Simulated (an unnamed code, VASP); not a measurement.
NaI in VASP and in the unnamed code

POSCAR

```
NaI
1.0
    3.8490152539      0.0000000000      0.0000000000
    0.0000000000      4.0405366932      0.0000000000
    0.0000000000      0.0000000000      4.0405366932
Na I
1 1
Direct
    0.0000000000      0.0000000000      0.0000000000
    0.5000000000      0.5000000000      0.5000000000
```

File INCAR.step1:

```
  PREC = Accurate
  ENCUT = 520
  EDIFF = 1E-5
  ISMEAR = 0
  SIGMA = 0.01
  LREAL = F
  LASPH = T
  NELM = 80
  ALGO = Normal
  ISIF = 2
  LWAVE = T
  LCHARG = F
  NBANDS = 14
  GGA = PE
```

Contents of INCAR.step2:

```
  PREC = Accurate
  ENCUT = 520
  EDIFF = 1E-7
  ISMEAR = 0
  SIGMA = 0.01
  LREAL = F
  LASPH = T
  NELM = 80
  ALGO = Normal
  ISIF = 2
  LWAVE = F
  LCHARG = F
  GGA = PE
  LHFCALC = T
  HFSCREEN = 0.2079
  PRECFOCK = Normal
  NBANDS = 14
  ISTART = 1
```

Contents of KPOINTS:

```
regular mesh
0
Gamma
  4 4 4
```

Input for the unnamed code:

```yaml
crystal:
  lattice:
    - [3.8490152539, 0.0, 0.0]
    - [0.0, 4.0405366932, 0.0]
    - [0.0, 0.0, 4.0405366932]
  atoms:
    - { symbol: Na, position: [0.0, 0.0, 0.0] }
    - { symbol: I, position: [0.5, 0.5, 0.5] }
kpoints:
  mp_grid: { grid: [4, 4, 4] }
  band_path:
    path:
      - [0.0, 0.0, 0.0]
      - [0.0, 0.5, 0.0]
      - [0.5, 0.5, 0.0]
      - [0.5, 0.5, 0.5]
      - [0.0, 0.5, 0.5]
    npoints: 1
hamiltonian:
  xc: hse06
scf:
  occupations: { method: fixed }
  n_extra_bands: 4
output:
  forces: true
  stress: true
  eigenvalues: true
```

Change from the starting cell: uniaxial_x strain -4.7%.

Alike in both runs: task single point; functional HSE06; k mesh 4 × 4 × 4; no spin polarisation.

```csv
,VASP,unnamed code
version,VASP 6.6.1,unnamed code
potentials or method,"VASP PAW PBE potentials, release 64 (Na_pv, I)","plane waves, PAW"
plane-wave cutoff (eV),520,420
occupations,"gaussian, width 0.01 eV",fixed
valence electrons in the cell,14,26
```

The unnamed code gave:

```
gap on the k mesh at the Fermi level (eV)                     : 3.04
pressure (GPa)                                                : 1.2
traceless stress, the component that is largest in VASP (GPa) : 1.97
```

Question: Estimate VASP's values.

Answer: gap on the k mesh at the Fermi level (eV): 3.02; pressure (GPa): 1.2; traceless stress, the component that is largest in VASP (GPa): 1.96.

VASP's potentials hold 14 valence electrons a cell and the unnamed code's 26, so a difference there can come from the potentials and not from the codes. The unnamed code's warnings: stress exchange threshold loose, stress scf threshold loose.

Spin-orbit coupling is off throughout.

Cost of the runs:

- unnamed code: 28 s of wall time on 4 threads of an Arm Neoverse N1, started by `dft run input.yaml --threads 4 --pin off --max-ram 3686MiB --backend cpu --events-out ev --progress --plain --runs-dir out`.

Each run was timed once on a shared host, so it is rough. A run may also have computed things that aren't shown. The unnamed code was a development build. These times show the scale of the cost.
